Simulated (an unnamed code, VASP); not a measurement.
**Two plane-wave programs on GaMo**

The input INCAR:

```
SYSTEM = GaMo
PREC = Accurate
ENCUT = 600
EDIFF = 1E-6
ISMEAR = 0
SIGMA = 0.2
LREAL = .FALSE.
LASPH = .TRUE.
NELM = 80
ALGO = Normal
ISIF = 3
LWAVE = .FALSE.
LCHARG = .FALSE.
GGA = PE
IBRION = 2
NSW = 36
EDIFFG = -0.08
```

The input KPOINTS:

```
regular mesh
0
G
  6 6 6
  0 0 0
```

The input POSCAR:

```
GaMo
1.0
    0.0000000000      2.6356305500      2.6356305500
    2.6356305500      0.0000000000      2.6356305500
    2.6356305500      2.6356305500      0.0000000000
Ga Mo
1 1
Direct
    0.5000000000      0.5000000000      0.5000000000
    0.7500000000      0.7500000000      0.7500000000
```

Input for the unnamed code:

```yaml
crystal:
  lattice:
    - [0.0, 2.63563055, 2.63563055]
    - [2.63563055, 0.0, 2.63563055]
    - [2.63563055, 2.63563055, 0.0]
  atoms:
    - { symbol: Ga, position: [0.5, 0.5, 0.5] }
    - { symbol: Mo, position: [0.75, 0.75, 0.75] }
basis:
  ecutwfc: 420
kpoints:
  mp_grid: { grid: [6, 6, 6] }
hamiltonian:
  xc: pbe
scf:
  occupations: { method: gaussian, width: 0.2 }
  lower_state_search: "off"
output:
  forces: true
  stress: true
  eigenvalues: true
relax:
  adjacent_minimum: "off"
  f_tol: 0.08
  max_steps: 16
  cell: { stress_tol: 0.8 }
```

Alike in both runs: task relaxation of cell and atoms; functional PBE; k mesh 6 × 6 × 6; occupations gaussian, width 0.2 eV; no spin polarisation.

|  | VASP | unnamed code |
| --- | --- | --- |
| version | VASP 6.6.1 | unnamed code |
| potentials or method | VASP PAW PBE potentials, release 64 (Ga_d, Mo_sv), cutoff 600 eV | scalar-relativistic, plane waves, PAW |
| valence electrons in the cell | 27 | 27 |

The unnamed code gave:

* gap on the k mesh at the Fermi level, each at its own relaxed structure (eV): none
* relaxed volume (Å³/atom): 23.05
* relaxed cell length with the largest relative difference (Å): 4.025

Q: Estimate VASP's values.

A: gap on the k mesh at the Fermi level, each at its own relaxed structure (eV): none; relaxed volume (Å³/atom): 23.41; relaxed cell length with the largest relative difference (Å): 4.046.

A gap of «none» marks a metal or a gap that the smearing closes.

Noted on VASP's run: the volume moved by over 15 %.

Cost of the runs:

- unnamed code: 12 s of wall time on 1 thread of an Intel Xeon at 2.5 GHz (Skylake/Cascade Lake), started by `dft run input.yaml --threads 1 --pin off --max-ram 2560MiB --backend cpu --events-out ev --progress --plain --runs-dir out`.

Each time is that of a single run on a host shared with other jobs, which can slow it. The unnamed code's time covers its whole relaxation, of 5 steps. The unnamed code was a development build.
